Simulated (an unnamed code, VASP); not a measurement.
## One calculation of SnO2, two programs

File INCAR:

```
SYSTEM = SnO2
ALGO = Normal
EDIFF = 1E-6
EDIFFG = -0.04
ENCUT = 600
GGA = PE
IBRION = 2
ISIF = 3
ISMEAR = 0
LASPH = .True.
LCHARG = .False.
LREAL = .False.
LWAVE = .False.
NELM = 60
NSW = 90
PREC = Accurate
SIGMA = 0.1
```

File KPOINTS:

```
k-points
0
Gamma
  6 6 4
  0 0 0
```

The input POSCAR:

```
SnO2
1.0
    3.1774145200      0.0000000000      0.0000000000
    0.0000000000      3.1774145200      0.0000000000
    0.0000000000      0.0000000000      4.3704979600
Sn O
1 2
Direct
    0.0000000000      0.0000000000      0.3637829100
    0.5000000000      0.5000000000      0.3406719900
    0.5000000000      0.5000000000      0.0621393800
```

Input for the unnamed code:

```yaml
crystal:
  lattice:
    - [3.17741452, 0.0, 0.0]
    - [0.0, 3.17741452, 0.0]
    - [0.0, 0.0, 4.37049796]
  atoms:
    - { symbol: Sn, position: [0.0, 0.0, 0.36378291] }
    - { symbol: O, position: [0.5, 0.5, 0.34067199] }
    - { symbol: O, position: [0.5, 0.5, 0.06213938] }
basis:
  ecutwfc: 420
kpoints:
  mp_grid: { grid: [6, 6, 4] }
hamiltonian:
  xc: pbe
scf:
  occupations: { method: gaussian, width: 0.1 }
  lower_state_search: "off"
output:
  forces: true
  stress: true
  eigenvalues: true
relax:
  adjacent_minimum: "off"
  f_tol: 0.04
  max_steps: 70
  cell: { stress_tol: 0.4 }
```

Alike in both runs: task relaxation of cell and atoms; functional PBE; k mesh 6 × 6 × 4; occupations gaussian, width 0.1 eV; no spin polarisation.

|  | VASP | unnamed code |
| --- | --- | --- |
| version | VASP 6.6.1 | unnamed code |
| potentials or method | VASP PAW PBE potentials, release 64 (Sn_d, O), cutoff 600 eV | scalar-relativistic, plane waves, PAW |
| valence electrons in the cell | 26 | 26 |

VASP gave:

| Quantity | Value |
| --- | --- |
| gap on the k mesh at the Fermi level, each at its own relaxed structure (eV) | 0.39 |
| relaxed volume (Å³/atom) | 19.01 |
| relaxed cell length with the largest relative difference (Å) | 4.749 |

Task: Which values does the unnamed code return?

Result: gap on the k mesh at the Fermi level, each at its own relaxed structure (eV): 0.55; relaxed volume (Å³/atom): 19.67; relaxed cell length with the largest relative difference (Å): 4.896.

Noted on VASP's run: the standard files for N, O and F lose accuracy on very short bonds; the volume moved by over 15 %.

How long it took:

|  | unnamed code | VASP |
| --- | --- | --- |
| wall time | 31 s | not given |
| run on | 1 thread | 1 core |
| processor | Arm Neoverse V2 | Intel Xeon 6975P-C (Granite Rapids) |
| launch command | `dft run input.yaml --threads 1 --pin off --max-ram 2048MiB --backend cpu --events-out ev --progress --plain --runs-dir out` | `mpirun -np 1 vasp_std > vasp.out` |

Each run was timed once on a shared host, so it is rough. The unnamed code's time covers its whole relaxation, of 13 steps. The unnamed code was a development build. These times show the scale of the cost.
